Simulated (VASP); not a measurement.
# Te in VASP: a series of runs, part 2 of 2

VASP 6.6.1. Earlier steps stand in the parts before.

### 4 Single point, PBE (plane stretched by 1.06)

Input file INCAR:

```
PREC = Accurate
ENCUT = 400
EDIFF = 1E-6
ISMEAR = -1
SIGMA = 0.05
LREAL = False
LASPH = True
NELM = 120
ALGO = Normal
ISIF = 2
LWAVE = False
LCHARG = False
LDIPOL = True
IDIPOL = 3
DIPOL = 0.5 0.5 0.500
GGA = PE
NBANDS = 9
GGA_COMPAT = False
NELMDL = -8
```

Input file KPOINTS:

```
regular mesh
0
Gamma
  12 12 1
```

Input file POSCAR:

```
Te
1.0
    3.3620069504      0.0000000000      0.0000000000
   -1.6810034752      2.9115834267      0.0000000000
    0.0000000000      0.0000000000     16.0000000000
Te
1
Direct
    0.0000000000      0.0000000000      0.5000000000
```

Potentials or basis: VASP PAW PBE potentials, release 64 (Te).

Launch:

```console
> cat potpaw_PBE.64/Te/POTCAR > POTCAR
> mpirun -np 1 vasp_std > vasp.out
```

OUTCAR:

```text
PREC = Accurate
   ENCUT = 400
   EDIFF = 1E-6
   ISMEAR = -1
   LREAL = False
   LASPH = True
   NELM = 120
   ISIF = 2
   GGA = PE
   NELMDL = -8

 ion  position               nearest neighbor table
   1  0.000  0.000  0.500-

  LATTYP: Found a hexagonal cell.
 ALAT       =     3.3620069504
 C/A-ratio  =     4.7590621424

  Lattice vectors:

 A1 = (   3.3620069504,   0.0000000000,   0.0000000000)
 A2 = (  -1.6810034752,   2.9115834267,   0.0000000000)
 A3 = (   0.0000000000,   0.0000000000,  16.0000000000)

Analysis of symmetry for initial positions (statically):
=====================================================================
 Subroutine PRICEL returns:
 Original cell was already a primitive cell.

 Routine SETGRP: Setting up the symmetry group for a
 hexagonal supercell.

 Subroutine GETGRP returns: Found 24 space group operations
 (whereof 24 operations were pure point group operations)
 out of a pool of 24 trial point group operations.

The static configuration has the point symmetry D_6h.

Analysis of symmetry for dynamics (positions and initial velocities):
=====================================================================
 Subroutine PRICEL returns:
 Original cell was already a primitive cell.

 Routine SETGRP: Setting up the symmetry group for a
 hexagonal supercell.

 Subroutine GETGRP returns: Found 24 space group operations
 (whereof 24 operations were pure point group operations)
 out of a pool of 24 trial point group operations.

The dynamic configuration has the point symmetry D_6h.

 Subroutine INISYM returns: Found 24 space group operations
 (whereof 24 operations are pure point group operations),
 and found     1 'primitive' translations

----------------------------------------------------------------------------------------

                                     Primitive cell

  volume of cell :     156.6202

  direct lattice vectors                    reciprocal lattice vectors
     3.362006950  0.000000000  0.000000000     0.297441384  0.171727863  0.000000000
    -1.681003475  2.911583427  0.000000000     0.000000000  0.343455726  0.000000000
[... 110 lines left out ...]
  volume of cell :      156.62
 maximum number of plane-waves:      2897
 NGX is ok and might be reduce to    24
   NGX = 11   NGY = 11   NGZ = 53

 dipolmoment           0.000000      0.000000     -0.000000 electrons x Angstroem

 number of electron       6.0000000 magnetization

 dipolmoment           0.000000      0.000000      0.000000 electrons x Angstroem

 Free energy of the ion-electron system (eV)
  ---------------------------------------------------
  ext. energy  EPLUGINS =         0.00000000
  ---------------------------------------------------
  free energy    TOTEN  =        -2.56727851 eV

  energy without entropy =       -2.54782893  energy(sigma->0) =       -2.55755372

 E-fermi :  -3.3055     XC(G=0):  -2.6863

 val. band max:       -3.3796763753   @ k =   0.5000   0.0000   0.0000
 cond. band min:      -3.2991161818   @ k =   0.2500   0.1667   0.0000
 fundamental gap:      0.0805601935
 Fermi energy:        -3.3055333435

 k-point     1 :       0.0000    0.0000    0.0000
  band No.  band energies     occupation
      1     -15.2763      2.00000
      2      -5.6662      2.00000
      3       0.2062      0.00000
      4       0.2062      0.00000
      5       1.0530      0.00000
      6       2.2243      0.00000
      7       2.7192      0.00000
      8       4.6127      0.00000
      9       4.8979      0.00000
[... 205 lines left out ...]
 k-point    19 :       0.3333    0.3333    0.0000
  band No.  band energies     occupation
      1     -12.4448      2.00000
      2      -6.2092      2.00000
      3      -6.2092      2.00000
      4      -2.9766      0.00277
      5       3.5312      0.00000
      6       3.5312      0.00000
      7       6.3137      0.00000
      8       7.0690      0.00000
      9       7.0690      0.00000

------------------------ aborting loop because EDIFF is reached ----------------------------------------

 vacuum level on the upper side and lower side of the slab       (xc-potential included)        -0.009        -0.009

  FORCE on cell =-STRESS in cart. coord.  units (eV):
  Direction    XX          YY          ZZ          XY          YZ          ZX
  --------------------------------------------------------------------------------------
  -------------------------------------------------------------------------------------
  Total       -1.6544099     -1.6544099     -0.0028344      0.0000000      0.0000000      0.0000000
  in kB      -16.9241115    -16.9241115     -0.0289948      0.0000000      0.0000000      0.0000000
  external PRESSURE =     -11.2924060 kB  Pullay stress =       0.0000000 kB

 VOLUME and BASIS-vectors are now :
 -----------------------------------------------------------------------------
  energy-cutoff  :      400.00
  volume of cell :      156.62
      direct lattice vectors                 reciprocal lattice vectors
     3.362006950  0.000000000  0.000000000     0.297441384  0.171727863  0.000000000
    -1.681003475  2.911583427  0.000000000     0.000000000  0.343455726  0.000000000
     0.000000000  0.000000000 16.000000000     0.000000000  0.000000000  0.062500000

 POSITION                                       TOTAL-FORCE (eV/Angst)
 -----------------------------------------------------------------------------------
      0.00000      0.00000      8.00000         0.000000      0.000000      0.000000
 -----------------------------------------------------------------------------------
    total drift:                               -0.000000     -0.000000      0.000000

  FREE ENERGIE OF THE ION-ELECTRON SYSTEM (eV)
  ---------------------------------------------------
  free  energy   TOTEN  =        -2.5672785087 eV

  energy  without entropy=       -2.5478289345  energy(sigma->0) =       -2.55755372

 vacuum level on the upper side and lower side of the slab         2.344         2.344
```

stdout:

```text
POSCAR found type information on POSCAR Te
 POSCAR found :  1 types and       1 ions
 scaLAPACK will be used
 LDA part: xc-table for (Slater+PW92), standard interpolation
 POSCAR, INCAR and KPOINTS ok, starting setup
 FFT: planning ... GRIDC
 FFT: planning ... GRID_SOFT
 FFT: planning ... GRID
 WAVECAR not read
 entering main loop
```

It took 19 s on 1 thread of Intel Xeon 8481C, shared host; peak memory 0.23 GiB.

Results:

| Property | Result |
| --- | --- |
| Free energy | -2.5673 eV |
| Band gap on the k mesh | zero (bands 3 and 4 overlap by 3.65 eV) |

Caveat: the cell differs from its parent crystal (plane stretched by 1.06); spin-orbit coupling is left out, which moves the levels of the heavy elements.

### 5 Single point, PBE

This run uses another cell than the first one.

INCAR, as its differences from that of step 4:

```diff
@@ -14,3 +14,3 @@
 IDIPOL = 3
-DIPOL = 0.5 0.5 0.500
+DIPOL = 0.5 0.5 0.462
 GGA = PE
```

Input file KPOINTS:

```
regular mesh
0
Gamma
  15 15 1
```

Input file POSCAR:

```
Te
1.0
    3.1717046702      0.0000000000      0.0000000000
   -1.5858523351      2.7467768177      0.0000000000
    0.0000000000      0.0000000000     23.8000000000
Te
1
Direct
    0.0000000000      0.0000000000      0.4621848739
```

Launch:

```console
> cat potpaw_PBE.64/Te/POTCAR > POTCAR
> mpirun -np 1 vasp_std > vasp.out
```

Wall time 35 s (1 thread of Intel Xeon 8481C, shared host); peak memory 0.28 GiB.

The run converged. Its results:

```yaml
Free_energy: -2.6713 eV
Band_gap_on_the_k_mesh: zero (bands 3 and 4 overlap by 4.49 eV)
```

Levels at points of the mesh, in eV from the Fermi level:
```csv
k point,band 1,band 2,band 3,band 4,band 5,band 6
"(0.00, 0.00, 0.00)",-12.99,-3.10,3.97,4.63,4.63,5.17
```

Caveat: spin-orbit coupling is left out, which moves the levels of the heavy elements.

### 6 Summary

| cell | k mesh | electric field (eV/Å) | gap on the mesh (eV) |
| --- | --- | --- | --- |
| a = 3.172, b = 3.172, c = 16.000 Å, angles 90.0, 90.0, 120.0°, 1 atom | 15 × 15 × 1 | -0.5 eV/Å | none |
| a = 3.172, b = 3.172, c = 23.800 Å, angles 90.0, 90.0, 120.0°, 1 atom | 15 × 15 × 1 | - | none |
| a = 3.362, b = 3.362, c = 16.000 Å, angles 90.0, 90.0, 120.0°, 1 atom | 12 × 12 × 1 | - | none |

Alike in all rows: task single point; level PBE; potentials or basis VASP PAW PBE potentials, release 64 (Te); no spin polarisation; cutoff (eV) 400; smearing fermi-dirac 0.05 eV.

Caveats: spin-orbit coupling is left out, which moves the levels of the heavy elements.

Absolute energies hang on the potentials; compare differences alone.

The gap in the log of VASP goes by the Fermi energy; the results here count the filled bands.